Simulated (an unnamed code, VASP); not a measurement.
**One calculation of BaScC2, two programs**

```xyz
8
Lattice="3.1181 -3.6161 0.0000 3.1181 3.6161 0.0000 0.0000 0.0000 6.9800" Properties=species:S:1:pos:R:3 pbc="T T T"
Ba    3.1181    0.0000    0.0000
Ba    3.1181    0.0000    3.4900
Sc    0.0000    0.0000    0.0000
Sc    0.0000    0.0000    3.4900
C     2.4234    2.4129    1.7450
C     3.8128   -2.4129    5.2350
C     3.8128    2.4129    1.7450
C     2.4234   -2.4129    5.2350
```

Alike in both runs: functional PBE; k mesh 8 × 8 × 6; occupations gaussian, width 0.1 eV; no spin polarisation.

The unnamed code relaxed the structure, and its values are those at the end. VASP's run is a single point on that final structure, the one shown.

|  | VASP | unnamed code |
| --- | --- | --- |
| version | VASP 6.6.1 | unnamed code |
| potentials or method | VASP PAW PBE potentials, release 64 (Ba_sv, Sc_sv, C) | scalar-relativistic, plane waves, PAW |
| plane-wave cutoff (eV) | 520 | 420 |
| valence electrons in the cell | 58 | 58 |

```csv
,VASP,unnamed code,unnamed code less VASP
gap on the k mesh at the Fermi level (eV),none,none,-
pressure (GPa),1.0,0.0,-1.01
rms of the force components (eV/Å),0.010,0.001,-0.0100
```

A gap of «none» marks a metal or a gap that the smearing closes.

Spin-orbit coupling is off throughout.

Run times:

- unnamed code: 5.8 min of wall time on 1 thread of an Intel Xeon at 2.5 GHz (Skylake/Cascade Lake), started by `dft run input.yaml --threads 1 --pin off --max-ram 2560MiB --backend cpu --events-out ev --progress --plain --runs-dir out`.

Each run was timed once on a shared host, so it is rough. The unnamed code's time covers its whole relaxation, of 5 steps. The unnamed code was a development build.
